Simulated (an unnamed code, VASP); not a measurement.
# Te6Mo3H in VASP and in the unnamed code

INCAR

```
PREC = Accurate
ENCUT = 400
EDIFF = 1E-6
ISMEAR = 0
SIGMA = 0.05
LREAL = F
LASPH = T
NELM = 120
ALGO = Normal
ISIF = 2
LWAVE = F
LCHARG = T
GGA = PS
IVDW = 12
LELF = T
LVHAR = T
NBANDS = 50
GGA_COMPAT = F
```

The input KPOINTS:

```
regular mesh
0
Gamma
  9 9 2
```

POSCAR

```
Te6Mo3H
1.0
    3.4334342720      0.0000000000      0.0000000000
   -1.7167171360      2.9734413017      0.0000000000
    0.0000000000      0.0000000000     20.7704294686
Te Mo H
6 3 1
Direct
    0.0000000000      0.0000000000      0.9125759363
    0.3333333333      0.6666666667      0.5917818730
    0.3333333333      0.6666666667      0.2333053354
    0.3333333333      0.6666666667      0.7666946646
    0.3333333333      0.6666666667      0.4082181270
    0.0000000000      0.0000000000      0.0874240637
    0.0000000000      0.0000000000      0.6791511892
    0.0000000000      0.0000000000      0.3208488108
    0.3333333333      0.6666666667      0.0000000000
   -0.1356431633     -0.4428215817      0.5856769680
```

Input for the unnamed code:

```yaml
crystal:
  lattice:
    - [3.433434272, 0.0, 0.0]
    - [-1.716717136, 2.9734413017, 0.0]
    - [0.0, 0.0, 20.7704294686]
  atoms:
    - { symbol: Te, position: [0.0, 0.0, 0.9125759363] }
    - { symbol: Te, position: [0.3333333333, 0.6666666667, 0.591781873] }
    - { symbol: Te, position: [0.3333333333, 0.6666666667, 0.2333053354] }
    - { symbol: Te, position: [0.3333333333, 0.6666666667, 0.7666946646] }
    - { symbol: Te, position: [0.3333333333, 0.6666666667, 0.408218127] }
    - { symbol: Te, position: [0.0, 0.0, 0.0874240637] }
    - { symbol: Mo, position: [0.0, 0.0, 0.6791511892] }
    - { symbol: Mo, position: [0.0, 0.0, 0.3208488108] }
    - { symbol: Mo, position: [0.3333333333, 0.6666666667, 0.0] }
    - { symbol: H, position: [-0.1356431633, -0.4428215817, 0.585676968] }
basis:
  ecutwfc: 420
kpoints:
  mp_grid: { grid: [9, 9, 2] }
hamiltonian:
  xc: pbesol
  pseudopotentials: { kind: paw, paw: { folder: soft_1 } }
  dispersion: d3bj
scf:
  occupations: { method: gaussian, width: 0.05 }
output:
  forces: true
  stress: true
  eigenvalues: true
```

Alike in both runs: task single point; functional PBEsol; dispersion D3(BJ); k mesh 9 × 9 × 2; occupations gaussian, width 0.05 eV; no spin polarisation.

|  | VASP | unnamed code |
| --- | --- | --- |
| version | VASP 6.6.1 | unnamed code |
| potentials or method | VASP PAW PBE potentials, release 64 (Te, Mo_sv, H) | scalar-relativistic, plane waves, PAW |
| plane-wave cutoff (eV) | 400 | 420 |
| valence electrons in the cell | 79 | 139 |

```csv
,VASP,unnamed code,unnamed code less VASP
gap on the k mesh at the Fermi level (eV),none,none,-
pressure (GPa),4.5,4.4,0.00
"traceless stress, the component that is largest in VASP (GPa)",4.97,4.86,-0.110
rms of the force components (eV/Å),1.481,1.425,-0.0561
```

VASP's potentials were made for PBE, not for PBEsol, and the unnamed code warns of the same on its side. Atom by atom the forces differ by 0.060 eV/Å (rms over components). A gap of «none» marks a metal or a gap that the smearing closes. VASP's potentials hold 79 valence electrons a cell and the unnamed code's 139, so a difference there can come from the potentials and not from the codes.

Neither program's run includes spin-orbit coupling.

How long it took:

|  | VASP | unnamed code |
| --- | --- | --- |
| wall time | not given | 16 s |
| run on | 1 core | 4 threads |
| processor | virtual AMD Turin | AMD EPYC 9R45 (Zen 5) |
| launch command | `mpirun -np 1 vasp_std > vasp.out` | `dft run input.yaml --threads 4 --pin off --max-ram 8192MiB --backend cpu --events-out ev --progress --plain --runs-dir out` |

Each time is that of a single run on a shared host, so it is rough. A time includes anything else that the run computed. The unnamed code was a development build. These times show the scale of the cost.
